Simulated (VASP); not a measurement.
# TiAl3: single point with r2SCAN

TiAl3:

```
CELL_PARAMETERS angstrom
3.95567 0.00000 0.00000
0.00000 3.95567 0.00000
0.00000 0.00000 3.95567
ATOMIC_POSITIONS crystal
Ti 0.98540 0.98540 0.98540
Al 0.50000 0.50000 0.00000
Al 0.50000 0.00000 0.50000
Al 0.00000 0.50000 0.50000
```

This cell differs from its parent crystal: atom 1 (Ti) moved -0.100 Å along Cartesian [1 1 1].

| Item | Value |
| --- | --- |
| Program | VASP 6.6.1 |
| Task | single point |
| Functional | r2SCAN |
| Potentials or basis | VASP PAW PBE potentials, release 64 (Ti_sv, Al) |
| Cutoff | 520 eV |
| k mesh | 12 × 12 × 12 |
| Occupations | gaussian, width 0.15 eV |
| Spin | no spin polarisation |

```json
{"Pressure": "0.3 GPa", "Largest force": "1.007 eV/Å", "Band gap on the k mesh": "zero (an odd number of electrons rules out a gap without spin polarisation)"}
```

Forces in eV/Å, atoms in the order of the input:
```
Ti   0.581  0.581  0.581
Al  -0.259 -0.259 -0.064
Al  -0.259 -0.064 -0.259
Al  -0.064 -0.259 -0.259
```

Stress tensor (GPa, compression positive):
```
0.28 0.16 0.16
0.16 0.28 0.16
0.16 0.16 0.28
```

Levels at points of the mesh, in eV from the Fermi level:
```csv
k point,band 8,band 9,band 10,band 11,band 12,band 13
"(0.00, 0.00, 0.00)",-2.39,-2.38,-2.38,0.13,0.13,0.15
"(0.50, 0.00, 0.00)",-2.45,-2.30,0.33,0.68,0.77,0.89
"(0.50, 0.50, 0.00)",-5.41,-1.37,-1.37,0.61,1.08,1.14
"(0.50, 0.50, 0.50)",-5.32,-3.87,-3.87,-3.86,0.23,1.47
```

Wall time 11 min on 1 thread of Intel Xeon 8259CL, with other jobs on the host, peak memory 0.32 GiB.

Caveat: the cell differs from its parent crystal (atom 1 (Ti) moved -0.100 Å along Cartesian [1 1 1]); the PAW data sets were made with another functional, which shifts forces and pressure a little.
